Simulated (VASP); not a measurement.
Set up this calculation in VASP 6.6.1, as the native input.

```yaml
Task: relaxation of cell and atoms
Functional: PBE
Potentials_or_basis: VASP PAW PBE potentials, release 64 (Co)
Cutoff: 600 eV
k_mesh: 17 × 17 × 10
Occupations: fermi-dirac, width 0.05 eV
Spin: no spin polarisation
Dipole_correction: no
Further_INCAR_settings: ALGO = Normal; EDIFF = 1e-07; IBRION = 2; EDIFFG = -0.005; NSW = 60; ISIF = 3
```

The structure of Co lies in POSCAR:

```
Co
1.0
    2.4911007134      0.0000000000      0.0000000000
   -1.2455503567      2.1573565012      0.0000000000
    0.0000000000      0.0000000000      4.0355831558
Co
2
Direct
    0.3333333333      0.6666666667      0.2500000000
    0.6666666667      0.3333333333      0.7500000000
```

These files were run (other wordings do the same):

INCAR

```
PREC     = Accurate       # precision mode
ENCUT    = 600            # plane-wave cutoff, eV
EDIFF    = 1E-7           # SCF threshold, eV
ISMEAR   = -1             # smearing method
SIGMA    = 0.05           # smearing width, eV
LREAL    = False          # projectors in reciprocal space
LASPH    = True           # aspherical terms in the spheres
NELM     = 100            # most SCF steps
ALGO     = Normal         # electronic algorithm
ISIF     = 3              # what is computed and relaxed
LWAVE    = False          # write WAVECAR
LCHARG   = False          # write CHGCAR
GGA      = PE             # functional
IBRION   = 2              # ionic algorithm
NSW      = 60             # ionic steps
EDIFFG   = -0.005         # ionic threshold
```

KPOINTS

```
Automatic mesh
0
Gamma
  17 17 10
```

Potentials or basis: VASP PAW PBE potentials, release 64 (Co).

The run is started by

```console
$ cat potpaw_PBE.64/Co/POTCAR > POTCAR
$ mpirun -np 1 vasp_std > vasp.out
```

Results of the run:

```yaml
Relaxed_volume: 10.30 Å³/atom
Relaxed_cell: a = 2.452 Å, b = 2.452 Å, c = 3.954 Å, α = 90.00°, β = 90.00°, γ = 120.00°
Space_group_after_relaxing_to_0.1_Å: P6_3/mmc (No. 194)
Energy_gained_by_relaxing: 20.9 meV/atom
Ionic_steps: 9
Pressure_after_relaxing: 0.0 GPa
Band_gap_on_the_k_mesh: zero (bands 9 and 10 overlap by 1.52 eV)
```

Caveat: the run has no spin polarisation.

Run time: 2.4 min on 1 thread of Intel(R) Xeon(R) Platinum 8375C CPU @ 2.90GHz (Ice Lake) (shared host), peak memory 0.19 GiB.
